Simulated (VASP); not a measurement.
# HPt12 in VASP: single point with PBE

Aim: the single point of HPt12 with PBE.

Program: VASP 6.6.1. These are calculated values, not measurements. Logs are shortened: lines on timing, memory, paths and dates and some standing lists are left out, and cuts for length are marked.

## 1. The cell of the first run

The cell holds a slab with vacuum, 13 atoms: a = 5.614 Å, b = 5.614 Å, c = 19.351 Å, α = 90.00°, β = 90.00°, γ = 90.00°.

## 2. Single point, PBE

The input, INCAR:

```
PREC = Accurate
ENCUT = 520
EDIFF = 1E-7
ISMEAR = 0
SIGMA = 0.1
LREAL = False
LASPH = True
NELM = 60
ALGO = Normal
ISIF = 2
LWAVE = False
LCHARG = False
LDIPOL = True
IDIPOL = 3
DIPOL = 0.5 0.5 0.319
GGA = PE
NBANDS = 72
```

The input, KPOINTS:

```
regular mesh
0
Gamma
  5 5 1
```

The input, POSCAR:

```
HPt12
1.0
    5.6143281324      0.0000000000      0.0000000000
    0.0000000000      5.6143281324      0.0000000000
    0.0000000000      0.0000000000     19.3513900856
Pt H
12 1
Direct
    0.2500000000      0.2500000000      0.2067034969
    0.2500000000      0.7500000000      0.2067034969
    0.7500000000      0.2500000000      0.2067034969
    0.7500000000      0.7500000000      0.2067034969
    0.0000000000      0.0000000000      0.3062505494
    0.0000000000      0.5000000000      0.3062505494
    0.5000000000      0.0000000000      0.3062505494
    0.5000000000      0.5000000000      0.3062505494
    0.2500000000      0.2500000000      0.4057274465
    0.2500000000      0.7500000000      0.4057274465
    0.7500000000      0.2500000000      0.4057274465
    0.7500000000      0.7500000000      0.4057274465
    0.2500000000      0.4166666667      0.4727722828
```

Potentials or basis: VASP PAW PBE potentials, release 64 (Pt, H).

On the command line:

```sh
> cat potpaw_PBE.64/Pt/POTCAR potpaw_PBE.64/H/POTCAR > POTCAR
> mpirun -np 1 vasp_std > vasp.out
```

OUTCAR:

```text
PREC = Accurate
   ENCUT = 520
   EDIFF = 1E-7
   ISMEAR = 0
   LREAL = False
   LASPH = True
   NELM = 60
   ISIF = 2
   GGA = PE

 ion  position               nearest neighbor table
   1  0.250  0.250  0.207-   5 2.77   6 2.77   7 2.77   8 2.77   2 2.81   3 2.81   2 2.81   3 2.81

   2  0.250  0.750  0.207-   5 2.77   6 2.77   7 2.77   8 2.77   1 2.81   4 2.81   1 2.81   4 2.81

   3  0.750  0.250  0.207-   5 2.77   6 2.77   7 2.77   8 2.77   1 2.81   4 2.81   4 2.81   1 2.81

   4  0.750  0.750  0.207-   5 2.77   6 2.77   7 2.77   8 2.77   2 2.81   3 2.81   3 2.81   2 2.81

   5  0.000  0.000  0.306-   9 2.77  10 2.77  11 2.77  12 2.77   1 2.77   2 2.77   3 2.77   4 2.77
                             6 2.81   7 2.81   6 2.81   7 2.81
   6  0.000  0.500  0.306-   9 2.77  10 2.77  11 2.77  12 2.77   1 2.77   2 2.77   3 2.77   4 2.77
                             5 2.81   8 2.81   5 2.81   8 2.81
   7  0.500  0.000  0.306-   9 2.77  10 2.77  11 2.77  12 2.77   1 2.77   2 2.77   3 2.77   4 2.77
                             5 2.81   8 2.81   8 2.81   5 2.81
   8  0.500  0.500  0.306-   9 2.77  10 2.77  11 2.77  12 2.77   1 2.77   2 2.77   3 2.77   4 2.77
                             6 2.81   7 2.81   7 2.81   6 2.81
   9  0.250  0.250  0.406-  13 1.60   6 2.77   7 2.77   8 2.77   5 2.77  11 2.81  10 2.81  10 2.81
                            11 2.81
  10  0.250  0.750  0.406-   5 2.77   6 2.77   7 2.77   8 2.77   9 2.81  12 2.81   9 2.81  12 2.81

  11  0.750  0.250  0.406-   5 2.77   6 2.77   7 2.77   8 2.77   9 2.81  12 2.81  12 2.81   9 2.81

  12  0.750  0.750  0.406-   5 2.77   6 2.77   7 2.77   8 2.77  10 2.81  11 2.81  11 2.81  10 2.81

  13  0.250  0.417  0.473-   9 1.60

  LATTYP: Found a simple tetragonal cell.
 ALAT       =     5.6143281324
 C/A-ratio  =     3.4467864416

  Lattice vectors:

 A1 = (   5.6143281324,   0.0000000000,   0.0000000000)
 A2 = (   0.0000000000,   5.6143281324,   0.0000000000)
 A3 = (   0.0000000000,   0.0000000000,  19.3513900856)

Analysis of symmetry for initial positions (statically):
=====================================================================
 Subroutine PRICEL returns:
 Original cell was already a primitive cell.

 Routine SETGRP: Setting up the symmetry group for a
 simple tetragonal supercell.

 Subroutine GETGRP returns: Found  2 space group operations
 (whereof  1 operations were pure point group operations)
 out of a pool of 16 trial point group operations.

The static configuration has the point symmetry C_1 .
 The point group associated with its full space group is C_1h.

Analysis of symmetry for dynamics (positions and initial velocities):
=====================================================================
 Subroutine PRICEL returns:
 Original cell was already a primitive cell.

 Routine SETGRP: Setting up the symmetry group for a
 simple tetragonal supercell.

 Subroutine GETGRP returns: Found  2 space group operations
 (whereof  1 operations were pure point group operations)
 out of a pool of 16 trial point group operations.

The dynamic configuration has the point symmetry C_1 .
 The point group associated with its full space group is C_1h.

 Subroutine INISYM returns: Found  2 space group operations
 (whereof  1 operations are pure point group operations),
 and found     1 'primitive' translations

----------------------------------------------------------------------------------------

                                     Primitive cell

  volume of cell :     609.9690

  direct lattice vectors                    reciprocal lattice vectors
     5.614328132  0.000000000  0.000000000     0.178115703  0.000000000  0.000000000
     0.000000000  5.614328132  0.000000000     0.000000000  0.178115703  0.000000000
     0.000000000  0.000000000 19.351390086     0.000000000  0.000000000  0.051675874

  length of vectors
     5.614328132  5.614328132 19.351390086     0.178115703  0.178115703  0.051675874

  position of ions in fractional coordinates (direct lattice)
     0.250000000  0.250000000  0.206703497
     0.250000000  0.750000000  0.206703497
     0.750000000  0.250000000  0.206703497
     0.750000000  0.750000000  0.206703497
     0.000000000  0.000000000  0.306250549
     0.000000000  0.500000000  0.306250549
     0.500000000  0.000000000  0.306250549
     0.500000000  0.500000000  0.306250549
     0.250000000  0.250000000  0.405727447
     0.250000000  0.750000000  0.405727447
     0.750000000  0.250000000  0.405727447
     0.750000000  0.750000000  0.405727447
     0.250000000  0.416666667  0.472772283

  ion indices of the primitive-cell ions
   primitive index   ion index
                 1           1
                 2           2
                 3           3
                 4           4
                 5           5
                 6           6
                 7           7
                 8           8
                 9           9
                10          10
                11          11
                12          12
                13          13

----------------------------------------------------------------------------------------

 KPOINTS: regular mesh

Automatic generation of k-mesh.
 Grid dimensions read from file:
 generate k-points for:    5    5    1

 Generating k-lattice:

  Cartesian coordinates                     Fractional coordinates (reciprocal lattice)
     0.035623141  0.000000000  0.000000000     0.200000000  0.000000000  0.000000000
     0.000000000  0.035623141  0.000000000     0.000000000  0.200000000  0.000000000
     0.000000000  0.000000000  0.051675874     0.000000000  0.000000000  1.000000000

  Length of vectors
     0.035623141  0.035623141  0.051675874

  Shift w.r.t. Gamma in fractional coordinates (k-lattice)
     0.000000000  0.000000000  0.000000000

 Subroutine IBZKPT returns following result:
 ===========================================

 Found      9 irreducible k-points:

 Following reciprocal coordinates:
            Coordinates               Weight
  0.000000  0.000000  0.000000      1.000000
  0.200000  0.000000  0.000000      2.000000
  0.000000  0.200000  0.000000      2.000000
  0.400000  0.000000  0.000000      2.000000
  0.000000  0.400000  0.000000      2.000000
  0.200000  0.200000  0.000000      4.000000
  0.400000  0.200000  0.000000      4.000000
 -0.200000  0.400000  0.000000      4.000000
  0.400000  0.400000  0.000000      4.000000
   k-points           NKPTS =      9   k-points in BZ     NKDIM =      9   number of bands    NBANDS=     72
   number of dos      NEDOS =    301   number of ions     NIONS =     13
   total plane-waves  NPLWV = 254016
   dimension x,y,z NGX =    42 NGY =   42 NGZ =  144
   dimension x,y,z NGXF=    84 NGYF=   84 NGZF=  288
   ions per type =              12   1
   NGX,Y,Z   is equivalent  to a cutoff of  12.44, 12.44, 12.37 a.u.
   NGXF,Y,Z  is equivalent  to a cutoff of  24.87, 24.87, 24.74 a.u.
 SYSTEM =  unknown system
   PREC   = accura    normal or accurate (medium, high low for compatibility)
   ISTART =      0    job   : 0-new  1-cont  2-samecut
   ICHARG =      2    charge: 1-file 2-atom 10-const
   ISPIN  =      1    spin polarized calculation?
   LNONCOLLINEAR =      F non collinear calculations
   LSORBIT =      F    spin-orbit coupling
   LASPH  =      T    aspherical Exc in radial PAW
   ENCUT  =  520.0 eV  38.22 Ry    6.18 a.u.  10.44 10.44 35.98*2*pi/ulx,y,z
   NELM   =     60;   NELMIN=  2; NELMDL= -5     # of ELM steps
   EDIFF  = 0.1E-06   stopping-criterion for ELM
   LREAL  =      F    real-space projection
   EDIFFG = 0.1E-05   stopping-criterion for IOM
   NSW    =      0    number of steps for IOM
   IBRION =     -1    ionic relax: 0-MD 1-quasi-New 2-CG
   NFREE  =      0    steps in history (QN), initial steepest desc. (CG)
   ISIF   =      2    stress and relaxation
   ISYM   =      2    0-nonsym 1-usesym 2-fastsym
   POTIM  = 0.5000    time-step for ionic-motion
   TEBEG  =    0.0;   TEEND  =   0.0 temperature during run
   PSTRESS=    0.0 pullay stress
   NELECT =     121.0000    total number of electrons
   NUPDOWN=      -1.0000    fix difference up-down
   EMIN   =  10.00;   EMAX   =-10.00  energy-range for DOS
   EFERMI =   0.00;   METHOD = LEGACY
   ISMEAR =     0;   SIGMA  =   0.10  broadening in eV -4-tet -1-fermi 0-gaus
   EFERMI_NEDOS =   21; number of points for ismear=-14 and -15
   IALGO  =     38    algorithm
   IMIX   =      4    mixing-type and parameters
     AMIX     =   0.40;   BMIX     =  1.00
     AMIX_MAG =   1.60;   BMIX_MAG =  1.00
  volume/ion in A,a.u.               =      46.92       316.64
  Fermi-wavevector in a.u.,A,eV,Ry     =   0.954774  1.804262 12.402988  0.911594
  Thomas-Fermi vector in A             =   2.083552
   LORBIT       =      0    0 simple, 1 ext, 2 COOP (PROOUT), +10 PAW based schemes
   GGA     = PE    functional components
   LHFCALC =     F    Hartree Fock is set to
   AEXX    =    0.0000 exact exchange contribution
   IVDW    =     0    specifies the selected vdW correction
   LEPSILON=     F    determine dielectric tensor
   LRPA    =     F    only Hartree local field effects (RPA)
 non-spin polarized calculation
 Gauss-broadening in eV      SIGMA  =   0.10
  energy-cutoff  :      520.00
  volume of cell :      609.97
 maximum number of plane-waves:     16469
 NGX is ok and might be reduce to    42

 dipolmoment           0.000000      0.000000      0.000414 electrons x Angstroem

 number of electron     121.0000009 magnetization

 dipolmoment           0.000000      0.000000     -0.006992 electrons x Angstroem

 Free energy of the ion-electron system (eV)
  ---------------------------------------------------
  ext. energy  EPLUGINS =         0.00000000
  ---------------------------------------------------
  free energy    TOTEN  =       -69.78403579 eV

  energy without entropy =      -69.65365579  energy(sigma->0) =      -69.71884579

 E-fermi :  -0.6208     XC(G=0):  -5.0586

 val. band max:       -0.6348694605   @ k =   0.4000   0.2000   0.0000
 cond. band min:      -0.6172113471   @ k =   0.0000   0.0000   0.0000
 fundamental gap:      0.0176581134
 Fermi energy:        -0.6208432925

 k-point     1 :       0.0000    0.0000    0.0000
  band No.  band energies     occupation
      1      -9.5490      2.00000
      2      -7.4417      2.00000
      3      -7.0991      2.00000
      4      -7.0769      2.00000
      5      -6.8949      2.00000
      6      -6.8677      2.00000
[... 64 lines left out ...]
     71       2.3212      0.00000
     72       2.9763      0.00000

 k-point     2 :       0.2000    0.0000    0.0000
  band No.  band energies     occupation
      1      -9.3134      2.00000
      2      -7.4010      2.00000
      3      -7.2057      2.00000
      4      -6.8563      2.00000
      5      -6.7745      2.00000
      6      -6.7138      2.00000
[... 64 lines left out ...]
     71       2.6593      0.00000
     72       2.7516      0.00000

 k-point     3 :       0.0000    0.2000    0.0000
  band No.  band energies     occupation
      1      -9.3079      2.00000
      2      -7.3781      2.00000
      3      -7.0960      2.00000
      4      -6.8608      2.00000
      5      -6.7776      2.00000
      6      -6.7395      2.00000
[... 439 lines left out ...]
     71       3.2124      0.00000
     72       3.9305      0.00000

 k-point     9 :       0.4000    0.4000    0.0000
  band No.  band energies     occupation
      1      -7.8153      2.00000
      2      -7.1361      2.00000
      3      -6.9970      2.00000
      4      -6.5772      2.00000
      5      -6.3328      2.00000
      6      -5.9358      2.00000
[... 64 lines left out ...]
     71       2.8111      0.00000
     72       3.5257      0.00000

------------------------ aborting loop because EDIFF is reached ----------------------------------------

 vacuum level on the upper side and lower side of the slab       (xc-potential included)        -0.028        -0.027

  FORCE on cell =-STRESS in cart. coord.  units (eV):
  Direction    XX          YY          ZZ          XY          YZ          ZX
  --------------------------------------------------------------------------------------
  -------------------------------------------------------------------------------------
  Total      -11.9881351    -12.3374229      1.3849655      0.0000000      0.3776510      0.0000000
  in kB      -31.4886804    -32.4061383      3.6378249      0.0000000      0.9919585      0.0000000
  external PRESSURE =     -20.0856646 kB  Pullay stress =       0.0000000 kB

 VOLUME and BASIS-vectors are now :
 -----------------------------------------------------------------------------
  energy-cutoff  :      520.00
  volume of cell :      609.97
      direct lattice vectors                 reciprocal lattice vectors
     5.614328132  0.000000000  0.000000000     0.178115703  0.000000000  0.000000000
     0.000000000  5.614328132  0.000000000     0.000000000  0.178115703  0.000000000
     0.000000000  0.000000000 19.351390086     0.000000000  0.000000000  0.051675874

 POSITION                                       TOTAL-FORCE (eV/Angst)
 -----------------------------------------------------------------------------------
      1.40358      1.40358      4.00000         0.000000     -0.026289      0.036157
      1.40358      4.21075      4.00000         0.000000      0.070985      0.037493
      4.21075      1.40358      4.00000         0.000000     -0.039730     -0.025062
      4.21075      4.21075      4.00000         0.000000     -0.052383     -0.204480
      0.00000      0.00000      5.92637        -0.011283     -0.028572     -0.025165
      0.00000      2.80716      5.92637        -0.150211      0.067963     -0.214911
      2.80716      0.00000      5.92637         0.011283     -0.028572     -0.025165
      2.80716      2.80716      5.92637         0.150211      0.067963     -0.214911
      1.40358      1.40358      7.85139         0.000000     -0.291424      0.351071
      1.40358      4.21075      7.85139         0.000000      0.053941      0.180410
      4.21075      1.40358      7.85139         0.000000     -0.070482     -0.016470
      4.21075      4.21075      7.85139         0.000000      0.009433      0.091453
      1.40358      2.33930      9.14880         0.000000      0.267166      0.029580
 -----------------------------------------------------------------------------------
    total drift:                                0.000000      0.000011      0.000076

  FREE ENERGIE OF THE ION-ELECTRON SYSTEM (eV)
  ---------------------------------------------------
  free  energy   TOTEN  =       -69.7840357925 eV

  energy  without entropy=      -69.6536557873  energy(sigma->0) =      -69.71884579

 vacuum level on the upper side and lower side of the slab         4.957         4.972
```

It took 44 min on 1 thread of Intel Xeon 8259CL, shared host; peak memory 0.68 GiB.

Results:

```yaml
Free_energy: -69.7840 eV
Largest_force: 0.456 eV/Å
Band_gap_on_the_k_mesh: zero (an odd number of electrons rules out a gap without spin polarisation)
```

Forces in eV/Å, atoms in the order of the input:
```
Pt   0.000 -0.026  0.036
Pt   0.000  0.071  0.037
Pt   0.000 -0.040 -0.025
Pt   0.000 -0.052 -0.204
Pt  -0.011 -0.029 -0.025
Pt  -0.150  0.068 -0.215
Pt   0.011 -0.029 -0.025
Pt   0.150  0.068 -0.215
Pt   0.000 -0.291  0.351
Pt   0.000  0.054  0.180
Pt   0.000 -0.070 -0.016
Pt   0.000  0.009  0.091
H    0.000  0.267  0.030
```

Levels at points of the mesh, in eV from the Fermi level:
| k point | band 58 | band 59 | band 60 | band 61 | band 62 | band 63 |
| --- | --- | --- | --- | --- | --- | --- |
| (0.00, 0.00, 0.00) | 0.06 | 0.11 | 0.12 | 0.34 | 0.56 | 0.74 |

Caveat: spin-orbit coupling is left out, which moves the levels of the heavy elements.
